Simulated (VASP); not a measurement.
# PbS in VASP: notebook, part 2 of 2

VASP 6.6.1. The steps go on from the part before.

## 3. Single point, PBE

The input, INCAR:

```
PREC     = Accurate       # precision mode
ENCUT    = 520            # plane-wave cutoff, eV
EDIFF    = 1E-7           # SCF threshold, eV
ISMEAR   = 0              # smearing method
SIGMA    = 0.02           # smearing width, eV
LREAL    = False          # projectors in reciprocal space
LASPH    = True           # aspherical terms in the spheres
NELM     = 60             # most SCF steps
ALGO     = Normal         # electronic algorithm
ISIF     = 2              # what is computed and relaxed
LWAVE    = False          # write WAVECAR
LCHARG   = False          # write CHGCAR
GGA      = PE             # functional
NBANDS   = 17             # bands
```

The input, KPOINTS:

```
regular mesh
0
Gamma
  12 12 12
```

The input, POSCAR:

```
PbS
1.0
   -2.1240616417      2.1240616417      3.0043599809
    2.1240616417     -2.1240616417      3.0043599809
    2.1240616417      2.1240616417     -3.0043599809
Pb S
1 1
Direct
    0.5000000000      0.5000000000      0.0000000000
    0.0000000000      0.0000000000      0.0000000000
```

Potentials or basis: VASP PAW PBE potentials, release 64 (Pb_d, S).

The run is started by

```console
$ cat potpaw_PBE.64/Pb_d/POTCAR potpaw_PBE.64/S/POTCAR > POTCAR
$ mpirun -np 1 vasp_std > vasp.out
```

OUTCAR:

```text
PREC = Accurate
   ENCUT = 520
   EDIFF = 1E-7
   ISMEAR = 0
   LREAL = False
   LASPH = True
   NELM = 60
   ISIF = 2
   GGA = PE

 ion  position               nearest neighbor table
   1  0.500  0.500  0.000-   2 3.00   2 3.00   2 3.00   2 3.00   2 3.00   2 3.00
   2  0.000  0.000  0.000-   1 3.00   1 3.00   1 3.00   1 3.00   1 3.00   1 3.00

  LATTYP: Found a body centered tetragonal cell.
 ALAT       =     4.2481232834
 C/A-ratio  =     1.4144410510

  Lattice vectors:

 A1 = (  -2.1240616417,   2.1240616417,   3.0043599809)
 A2 = (   2.1240616417,  -2.1240616417,   3.0043599809)
 A3 = (   2.1240616417,   2.1240616417,  -3.0043599809)

Analysis of symmetry for initial positions (statically):
=====================================================================
 Subroutine PRICEL returns:
 Original cell was already a primitive cell.

 Routine SETGRP: Setting up the symmetry group for a
 body centered tetragonal supercell.

 Subroutine GETGRP returns: Found 16 space group operations
 (whereof 16 operations were pure point group operations)
 out of a pool of 16 trial point group operations.

The static configuration has the point symmetry D_4h.

Analysis of symmetry for dynamics (positions and initial velocities):
=====================================================================
 Subroutine PRICEL returns:
 Original cell was already a primitive cell.

 Routine SETGRP: Setting up the symmetry group for a
 body centered tetragonal supercell.

 Subroutine GETGRP returns: Found 16 space group operations
 (whereof 16 operations were pure point group operations)
 out of a pool of 16 trial point group operations.

The dynamic configuration has the point symmetry D_4h.

 Subroutine INISYM returns: Found 16 space group operations
 (whereof 16 operations are pure point group operations),
 and found     1 'primitive' translations

----------------------------------------------------------------------------------------

                                     Primitive cell

  volume of cell :      54.2183

  direct lattice vectors                    reciprocal lattice vectors
    -2.124061642  2.124061642  3.004359981     0.000000000  0.235398065  0.166424797
     2.124061642 -2.124061642  3.004359981     0.235398065  0.000000000  0.166424797
     2.124061642  2.124061642 -3.004359981     0.235398065  0.235398065  0.000000000

  length of vectors
     4.248464971  4.248464971  4.248464971     0.288287117  0.288287117  0.332903136

  position of ions in fractional coordinates (direct lattice)
     0.500000000  0.500000000  0.000000000
     0.000000000  0.000000000  0.000000000

  ion indices of the primitive-cell ions
   primitive index   ion index
                 1           1
                 2           2

----------------------------------------------------------------------------------------

 KPOINTS: regular mesh

Automatic generation of k-mesh.
 Grid dimensions read from file:
 generate k-points for:   12   12   12

 Generating k-lattice:

  Cartesian coordinates                     Fractional coordinates (reciprocal lattice)
     0.000000000  0.019616505  0.013868733     0.083333333 -0.000000000  0.000000000
     0.019616505  0.000000000  0.013868733    -0.000000000  0.083333333  0.000000000
     0.019616505  0.019616505  0.000000000     0.000000000  0.000000000  0.083333333

  Length of vectors
     0.024023926  0.024023926  0.027741928

  Shift w.r.t. Gamma in fractional coordinates (k-lattice)
     0.000000000  0.000000000  0.000000000

 Subroutine IBZKPT returns following result:
 ===========================================

 Found    163 irreducible k-points:

 Following reciprocal coordinates:
            Coordinates               Weight
  0.000000  0.000000  0.000000      1.000000
  0.083333 -0.000000  0.000000      8.000000
  0.166667 -0.000000  0.000000      8.000000
  0.250000 -0.000000  0.000000      8.000000
  0.333333  0.000000  0.000000      8.000000
  0.416667 -0.000000  0.000000      8.000000
[... 16 lines left out ...]
  0.500000  0.166667  0.000000     16.000000
 -0.416667  0.166667  0.000000     16.000000
 [... further k-points ...]
   k-points           NKPTS =    163   k-points in BZ     NKDIM =    163   number of bands    NBANDS=     17
   number of dos      NEDOS =    301   number of ions     NIONS =      2
   total plane-waves  NPLWV =  32768
   dimension x,y,z NGX =    32 NGY =   32 NGZ =   32
   dimension x,y,z NGXF=    64 NGYF=   64 NGZF=   64
   ions per type =               1   1
   NGX,Y,Z   is equivalent  to a cutoff of  12.52, 12.52, 12.52 a.u.
   NGXF,Y,Z  is equivalent  to a cutoff of  25.04, 25.04, 25.04 a.u.
 SYSTEM =  unknown system
   PREC   = accura    normal or accurate (medium, high low for compatibility)
   ISTART =      0    job   : 0-new  1-cont  2-samecut
   ICHARG =      2    charge: 1-file 2-atom 10-const
   ISPIN  =      1    spin polarized calculation?
   LNONCOLLINEAR =      F non collinear calculations
   LSORBIT =      F    spin-orbit coupling
   LASPH  =      T    aspherical Exc in radial PAW
   ENCUT  =  520.0 eV  38.22 Ry    6.18 a.u.   7.90  7.90  7.90*2*pi/ulx,y,z
   NELM   =     60;   NELMIN=  2; NELMDL= -5     # of ELM steps
   EDIFF  = 0.1E-06   stopping-criterion for ELM
   LREAL  =      F    real-space projection
   EDIFFG = 0.1E-05   stopping-criterion for IOM
   NSW    =      0    number of steps for IOM
   IBRION =     -1    ionic relax: 0-MD 1-quasi-New 2-CG
   NFREE  =      0    steps in history (QN), initial steepest desc. (CG)
   ISIF   =      2    stress and relaxation
   ISYM   =      2    0-nonsym 1-usesym 2-fastsym
   POTIM  = 0.5000    time-step for ionic-motion
   TEBEG  =    0.0;   TEEND  =   0.0 temperature during run
   PSTRESS=    0.0 pullay stress
   NELECT =      20.0000    total number of electrons
   NUPDOWN=      -1.0000    fix difference up-down
   EMIN   =  10.00;   EMAX   =-10.00  energy-range for DOS
   EFERMI =   0.00;   METHOD = LEGACY
   ISMEAR =     0;   SIGMA  =   0.02  broadening in eV -4-tet -1-fermi 0-gaus
   EFERMI_NEDOS =   21; number of points for ismear=-14 and -15
   IALGO  =     38    algorithm
   IMIX   =      4    mixing-type and parameters
     AMIX     =   0.40;   BMIX     =  1.00
     AMIX_MAG =   1.60;   BMIX_MAG =  1.00
  volume/ion in A,a.u.               =      27.11       182.94
  Fermi-wavevector in a.u.,A,eV,Ry     =   1.174094  2.218715 18.755578  1.378496
  Thomas-Fermi vector in A             =   2.310496
   LORBIT       =      0    0 simple, 1 ext, 2 COOP (PROOUT), +10 PAW based schemes
   GGA     = PE    functional components
   LHFCALC =     F    Hartree Fock is set to
   AEXX    =    0.0000 exact exchange contribution
   IVDW    =     0    specifies the selected vdW correction
   LEPSILON=     F    determine dielectric tensor
   LRPA    =     F    only Hartree local field effects (RPA)
 non-spin polarized calculation
 Gauss-broadening in eV      SIGMA  =   0.02
  energy-cutoff  :      520.00
  volume of cell :       54.22
 maximum number of plane-waves:      1477
   NGX = 15   NGY = 15   NGZ = 15

 number of electron      20.0000003 magnetization

 Free energy of the ion-electron system (eV)
  ---------------------------------------------------
  ext. energy  EPLUGINS =         0.00000000
  ---------------------------------------------------
  free energy    TOTEN  =        -8.76943362 eV

  energy without entropy =       -8.76943362  energy(sigma->0) =       -8.76943362

 E-fermi :   5.3982     XC(G=0):  -9.5023

 val. band max:        5.2871179969   @ k =   0.5000  -0.0000   0.0000
 cond. band min:       5.7847401156   @ k =   0.5000  -0.0000   0.0000
 fundamental gap:      0.4976221187
 Fermi energy:         5.3982227901

 k-point     1 :       0.0000    0.0000    0.0000
  band No.  band energies     occupation
      1     -11.4419      2.00000
      2     -11.4419      2.00000
      3     -11.4418      2.00000
      4     -11.4245      2.00000
      5     -11.4244      2.00000
      6      -7.9318      2.00000
[... 9 lines left out ...]
     16      12.1525      0.00000
     17      14.0917      0.00000
[... 441 lines left out ...]
 k-point    24 :      -0.4167    0.1667    0.0000
  band No.  band energies     occupation
      1     -11.4717      2.00000
      2     -11.4404      2.00000
      3     -11.4354      2.00000
      4     -11.4136      2.00000
      5     -11.3988      2.00000
      6      -6.9070      2.00000
[... 9 lines left out ...]
     16      15.6936      0.00000
     17      16.5747      0.00000

 [... further k-points ...]

------------------------ aborting loop because EDIFF is reached ----------------------------------------

  FORCE on cell =-STRESS in cart. coord.  units (eV):
  Direction    XX          YY          ZZ          XY          YZ          ZX
  --------------------------------------------------------------------------------------
  -------------------------------------------------------------------------------------
  Total       -0.0127267     -0.0127267     -0.0186218      0.0000000      0.0000000      0.0000000
  in kB       -0.3760802     -0.3760802     -0.5502838      0.0000000      0.0000000      0.0000000
  external PRESSURE =      -0.4341481 kB  Pullay stress =       0.0000000 kB

 VOLUME and BASIS-vectors are now :
 -----------------------------------------------------------------------------
  energy-cutoff  :      520.00
  volume of cell :       54.22
      direct lattice vectors                 reciprocal lattice vectors
    -2.124061642  2.124061642  3.004359981     0.000000000  0.235398065  0.166424797
     2.124061642 -2.124061642  3.004359981     0.235398065  0.000000000  0.166424797
     2.124061642  2.124061642 -3.004359981     0.235398065  0.235398065  0.000000000

 POSITION                                       TOTAL-FORCE (eV/Angst)
 -----------------------------------------------------------------------------------
      0.00000      0.00000      3.00436         0.000000      0.000000      0.000000
      0.00000      0.00000      0.00000        -0.000000     -0.000000     -0.000000
 -----------------------------------------------------------------------------------
    total drift:                               -0.000000      0.000000     -0.000000

  FREE ENERGIE OF THE ION-ELECTRON SYSTEM (eV)
  ---------------------------------------------------
  free  energy   TOTEN  =        -8.7694336165 eV

  energy  without entropy=       -8.7694336165  energy(sigma->0) =       -8.76943362
```

Wall time 75 s (1 thread of Intel Xeon Platinum 8259CL at 2.50GHz (Skylake/Cascade Lake), shared host); peak memory 0.28 GiB.

Results:

```
Free energy            : -8.7694 eV
Pressure               : 0.0 GPa
Band gap on the k mesh : 0.50 eV
```

Caveat: spin-orbit coupling is left out, which moves the levels of the heavy elements. A k mesh can miss the band edges.

## 4. Single point, PBE

The input, INCAR:

```
ALGO = Normal
EDIFF = 1E-6
ENCUT = 520
GGA = PE
ISIF = 2
ISMEAR = 0
LASPH = True
LCHARG = False
LREAL = False
LWAVE = False
NBANDS = 17
NELM = 80
PREC = Accurate
SIGMA = 0.02
```

The input, KPOINTS:

```
k-points
0
Gamma
  12 12 12
```

The input, POSCAR:

```
PbS
1.0
   -2.1243460720      2.1243460720      3.0047974867
    2.1243460720     -2.1243460720      3.0047974867
    2.1243460720      2.1243460720     -3.0047974867
Pb S
1 1
Direct
    0.5010918958      0.5010918958      0.0000000000
    1.0002734075      1.0002734075      0.0000000000
```

The run is started by

```console
$ cat potpaw_PBE.64/Pb_d/POTCAR potpaw_PBE.64/S/POTCAR > POTCAR
$ mpirun -np 1 vasp_std > vasp.out
```

Run time: 74 s. Hardware: 1 thread of Intel Xeon Platinum 8259CL at 2.50GHz (Skylake/Cascade Lake), shared host; peak memory 0.28 GiB.

It converged, with:

```
Free energy            : -8.7694 eV
Pressure               : -0.1 GPa
Band gap on the k mesh : 0.50 eV
```

Levels at points of the mesh, in eV from the valence-band top:
```tsv
k point	band 6	band 7	band 8	band 9	band 10	band 11	band 12	band 13	band 14	band 15
(0.00, 0.00, 0.00)	-13.21	-6.07	-1.94	-1.94	-1.94	5.13	5.14	5.14	6.87	6.87
(0.50, 0.00, 0.00)	-12.07	-8.59	-1.58	-1.58	0.00	0.50	2.08	2.08	8.65	10.22
(0.50, 0.50, 0.00)	-11.70	-7.11	-4.83	-3.15	-3.15	4.07	5.48	5.57	5.58	11.18
(0.50, 0.50, 0.50)	-11.70	-7.11	-4.83	-3.15	-3.15	4.07	5.48	5.58	5.58	11.18
```

Caveat: spin-orbit coupling is left out, which moves the levels of the heavy elements. A k mesh can miss the band edges.

## 5. Overview

```csv
cell,k mesh,smearing,gap on the mesh (eV),pressure (GPa)
"a = 4.248, b = 7.358, c = 7.358 Å, angles 109.5, 90.0, 90.0°, 8 atoms, atomic positions A",4 × 2 × 2,gaussian 0.1 eV,0.49,0.2
"a = 4.248 Å, angles 120.0, 120.0, 90.0°, 2 atoms, atomic positions B",12 × 12 × 12,gaussian 0.02 eV,0.50,0.0
"a = 4.249 Å, angles 120.0, 120.0, 90.0°, 2 atoms, atomic positions C",12 × 12 × 12,gaussian 0.02 eV,0.50,-0.1
```

Alike in all rows: task single point; level PBE; potentials or basis VASP PAW PBE potentials, release 64 (Pb_d, S); no spin polarisation; cutoff (eV) 520.

Caveats: some runs use coarse meshes; spin-orbit coupling is left out, which moves the levels of the heavy elements.

Absolute energies hang on the potentials; compare differences alone.
